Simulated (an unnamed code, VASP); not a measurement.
# Two plane-wave programs on Na4H

INCAR

```
PREC = Accurate ; ENCUT = 400
EDIFF = 1E-6 ; ISMEAR = 0
SIGMA = 0.1 ; LREAL = F
LASPH = T ; NELM = 120
ALGO = Normal ; ISIF = 2
LWAVE = F ; LCHARG = F
LDIPOL = T ; IDIPOL = 3
DIPOL = 0.5 0.5 0.289 ; GGA = PE
NBANDS = 40 ; GGA_COMPAT = F
NELMDL = -8
```

File KPOINTS:

```
regular mesh
0
Gamma
  4 4 1
```

Contents of POSCAR:

```
Na4H
1.0
    7.2665054626      0.0000000000      0.0000000000
   -2.4221684875      6.8509270508      0.0000000000
    0.0000000000      0.0000000000     20.9665384335
Na H
8 2
Direct
    0.2500000000      0.2500000000      0.1907801811
    0.2500000000      0.7500000000      0.1907801811
    0.7500000000      0.2500000000      0.1907801811
    0.7500000000      0.7500000000      0.1907801811
    0.0000000000      0.0000000000      0.3322693660
    0.0000000000      0.5000000000      0.3322693660
    0.5000000000      0.0000000000      0.3322693660
    0.5000000000      0.5000000000      0.3322693660
    0.1150600172      0.3333333333      0.3995193799
    0.2182733161      0.3333333333      0.3995193799
```

Input for the unnamed code:

```yaml
crystal:
  lattice:
    - [7.2665054626, 0.0, 0.0]
    - [-2.4221684875, 6.8509270508, 0.0]
    - [0.0, 0.0, 20.9665384335]
  atoms:
    - { symbol: Na, position: [0.25, 0.25, 0.1907801811] }
    - { symbol: Na, position: [0.25, 0.75, 0.1907801811] }
    - { symbol: Na, position: [0.75, 0.25, 0.1907801811] }
    - { symbol: Na, position: [0.75, 0.75, 0.1907801811] }
    - { symbol: Na, position: [0.0, 0.0, 0.332269366] }
    - { symbol: Na, position: [0.0, 0.5, 0.332269366] }
    - { symbol: Na, position: [0.5, 0.0, 0.332269366] }
    - { symbol: Na, position: [0.5, 0.5, 0.332269366] }
    - { symbol: H, position: [0.1150600172, 0.3333333333, 0.3995193799] }
    - { symbol: H, position: [0.2182733161, 0.3333333333, 0.3995193799] }
basis:
  ecutwfc: 420
kpoints:
  mp_grid: { grid: [4, 4, 1] }
hamiltonian:
  xc: pbe
scf:
  occupations: { method: gaussian, width: 0.1 }
output:
  forces: true
  eigenvalues: true
efield:
  axis: 3
  dipole_correction: true
  ramp_width: 0.04
```

Alike in both runs: task single point; functional PBE; k mesh 4 × 4 × 1; occupations gaussian, width 0.1 eV; no spin polarisation.

|  | VASP | unnamed code |
| --- | --- | --- |
| version | VASP 6.6.1 | unnamed code |
| potentials or method | VASP PAW PBE potentials, release 64 (Na_pv, H) | scalar-relativistic, plane waves, PAW |
| plane-wave cutoff (eV) | 400 | 420 |
| valence electrons in the cell | 58 | 74 |

VASP gave:

```
gap on the k mesh at the Fermi level (eV) : none
rms of the force components (eV/Å)        : 0.169
```

Question: Which values does the unnamed code return?

Answer: gap on the k mesh at the Fermi level (eV): none; rms of the force components (eV/Å): 0.167.

Atom by atom the forces differ by 0.004 eV/Å (rms over components). A gap of «none» marks a metal or a gap that the smearing closes. VASP's potentials hold 58 valence electrons a cell and the unnamed code's 74, so a difference there can come from the potentials and not from the codes.

Time and hardware:

- unnamed code: 20 s of wall time on 1 thread of an AMD EPYC 7R43 (Zen 3), started by `dft run input.yaml --threads 1 --pin off --max-ram 3072MiB --backend cpu --events-out ev --progress --plain --runs-dir out`.

Each run was timed once on a host shared with other jobs, which can slow it. A run may also have computed things that aren't shown. The unnamed code was a development build.
